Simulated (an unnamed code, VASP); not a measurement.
**One calculation of Cd3InO, two programs**

```xyz
5
Lattice="3.2421 0.0000 0.0000 0.0000 5.7474 0.0000 0.0000 0.0000 5.9453" Properties=species:S:1:pos:R:3 pbc="T T T"
Cd    0.0000    0.0000    1.5954
Cd    0.0000    0.0000    4.3500
Cd    0.0000    2.8737    0.0000
In    0.0000    2.8737    2.9727
O     1.6211    0.0000    0.0000
```

Alike in both runs: functional PBE; k mesh 12 × 6 × 6; occupations gaussian, width 0.1 eV; no spin polarisation.

The unnamed code relaxed the structure, and its values are those at the end. VASP's run is a single point on that final structure, the one shown.

```csv
,VASP,unnamed code
version,VASP 6.6.1,unnamed code
potentials or method,"VASP PAW PBE potentials, release 64 (Cd, In_d, O)","scalar-relativistic, plane waves, PAW"
plane-wave cutoff (eV),520,420
valence electrons in the cell,55,79
```

VASP gave:

| Property | Result |
| --- | --- |
| gap on the k mesh at the Fermi level (eV) | none |
| pressure (GPa) | 0.4 |
| rms of the force components (eV/Å) | 0.026 |

**Question.** What did the unnamed code give for the same quantities?

**Answer.** gap on the k mesh at the Fermi level (eV): none; pressure (GPa): 0.0; rms of the force components (eV/Å): 0.000.

A gap of «none» marks a metal or a gap that the smearing closes. VASP's potentials hold 55 valence electrons a cell and the unnamed code's 79, so a difference there can come from the potentials and not from the codes.

Time and hardware:

- unnamed code: 199 s of wall time on 1 thread of an Arm Neoverse V2, started by `dft run input.yaml --threads 1 --pin off --max-ram 2560MiB --backend cpu --events-out ev --progress --plain --runs-dir out`.

Each time is that of a single run on a shared host, so it is rough. The unnamed code's time covers its whole relaxation, of 6 steps. The unnamed code was a development build. These times show the scale of the cost.
